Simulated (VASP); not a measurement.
Here is a VASP 6.6.1 calculation.

The input INCAR:

```
SYSTEM = CdSe
PREC     = Accurate       ! precision mode
ENCUT    = 500            ! plane-wave cutoff, eV
EDIFF    = 1E-6           ! SCF threshold, eV
ISMEAR   = 0              ! smearing method
SIGMA    = 0.02           ! smearing width, eV
LREAL    = .FALSE.        ! projectors in reciprocal space
LASPH    = .TRUE.         ! aspherical terms in the spheres
NELM     = 120            ! most SCF steps
ALGO     = Normal         ! electronic algorithm
ISIF     = 2              ! what is computed and relaxed
LWAVE    = .FALSE.        ! write WAVECAR
LCHARG   = .FALSE.        ! write CHGCAR
GGA      = PE             ! functional
NBANDS   = 16             ! bands
GGA_COMPAT= .FALSE.
```

KPOINTS

```
Automatic mesh
0
G
  4 4 4
  0 0 0
```

The input POSCAR:

```
CdSe
1.0
    0.0000000000      3.0702711986      3.0702711986
    3.0702711986      0.0000000000      3.0702711986
    3.0702711986      3.0702711986      0.0000000000
Cd Se
1 1
Direct
    0.0000000000      0.0000000000      0.0000000000
    0.7500000000      0.7500000000      0.7500000000
```

Potentials or basis: VASP PAW PBE potentials, release 64 (Cd, Se).

Command:

```sh
$ cat potpaw_PBE.64/Cd/POTCAR potpaw_PBE.64/Se/POTCAR > POTCAR
$ mpirun -np 1 vasp_std > vasp.out
```

What does it give for the band gap on the k mesh?

0.53 eV.

What does it give for the pressure?

1.8 GPa.

Caveat: the k points lie up to 0.44 Å⁻¹ apart; semilocal functionals underestimate gaps, and a narrow one can read as zero.

Time and hardware: the PBE single point behind this (2 atoms in its input) needed 14 s (wall time) on one MPI rank of Intel Xeon (Emerald Rapids). The host was shared, so the time is rough.
